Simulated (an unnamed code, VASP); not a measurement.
## Two plane-wave programs on ZrS

File INCAR:

```
SYSTEM = ZrS
PREC = Accurate
ENCUT = 520
EDIFF = 1E-6
ISMEAR = 0
SIGMA = 0.15
LREAL = .False.
LASPH = .True.
NELM = 80
ALGO = Normal
ISIF = 2
LWAVE = .False.
LCHARG = .False.
GGA = PS
NBANDS = 16
```

The input KPOINTS:

```
Automatic mesh
0
Gamma
  20 20 20
  0 0 0
```

The input POSCAR:

```
ZrS
1.0
    0.0000000000      2.5443292198      2.5443292198
    2.5443292198      0.0000000000      2.5443292198
    2.5443292198      2.5443292198      0.0000000000
Zr S
1 1
Direct
    0.0000000000      0.0000000000      0.0000000000
    0.5000000000      0.5000000000      0.5000000000
```

Input for the unnamed code:

```yaml
crystal:
  lattice:
    - [0.0, 2.5443292198, 2.5443292198]
    - [2.5443292198, 0.0, 2.5443292198]
    - [2.5443292198, 2.5443292198, 0.0]
  atoms:
    - { symbol: Zr, position: [0.0, 0.0, 0.0] }
    - { symbol: S, position: [0.5, 0.5, 0.5] }
basis:
  ecutwfc: 420
kpoints:
  mp_grid: { grid: [20, 20, 20] }
hamiltonian:
  xc: pbesol
scf:
  occupations: { method: gaussian, width: 0.15 }
output:
  forces: true
  stress: true
  eigenvalues: true
```

Change from the starting cell: strain -0.015 along x and y, -0.015 along z, atoms carried along.

Alike in both runs: task single point; functional PBEsol; k mesh 20 × 20 × 20; occupations gaussian, width 0.15 eV; no spin polarisation.

|  | VASP | unnamed code |
| --- | --- | --- |
| version | VASP 6.6.1 | unnamed code |
| potentials or method | VASP PAW PBE potentials, release 64 (Zr_sv, S) | scalar-relativistic, plane waves, PAW |
| plane-wave cutoff (eV) | 520 | 420 |
| valence electrons in the cell | 18 | 18 |

The unnamed code gave:

- gap on the k mesh at the Fermi level (eV): none
- pressure (GPa): 7.4

Task: What did VASP give for the same quantities?

Result: gap on the k mesh at the Fermi level (eV): none; pressure (GPa): 7.7.

VASP's potentials were made for PBE, not for PBEsol. A gap of «none» marks a metal or a gap that the smearing closes.

Time and hardware:

- unnamed code: 4.2 s of wall time on 2 threads of an Intel Xeon at 2.7 GHz, started by `dft run input.yaml --threads 2 --pin off --max-ram 5120MiB --backend cpu --events-out ev --progress --plain --runs-dir out`.

Each run was timed once on a shared host, so it is rough. A run may also have computed things that aren't shown. The unnamed code was a development build. These times show the scale of the cost.
